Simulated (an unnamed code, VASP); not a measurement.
## Ir: VASP beside the unnamed code

```
Ir
1.0
     0.00000    1.90609    1.90609
     1.90609    0.00000    1.90609
     1.90609    1.90609    0.00000
Ir
1
Direct
  0.00000 0.00000 0.00000
```

Alike in both runs: task single point; functional LDA; k mesh 14 × 14 × 14; occupations fermi-dirac, width 0.1 eV; non-collinear spin, spin-orbit coupling.

|  | VASP | unnamed code |
| --- | --- | --- |
| version | VASP 6.6.1 | unnamed code |
| potentials or method | VASP PAW LDA potentials, release 64 (Ir), cutoff 500 eV | plane waves (420 eV) with PAW, fully relativistic with spin-orbit coupling |
| valence electrons in the cell | 9 | 17 |

|  | VASP | unnamed code | unnamed code less VASP |
| --- | --- | --- | --- |
| net moment per atom (μB) | 0.00 | 0.00 | 0.000 |

LDA's correlation is that of Perdew and Zunger in VASP and of Perdew and Wang (1992) in the unnamed code. VASP's potentials hold 9 valence electrons a cell and the unnamed code's 17, so a difference there can come from the potentials and not from the codes.
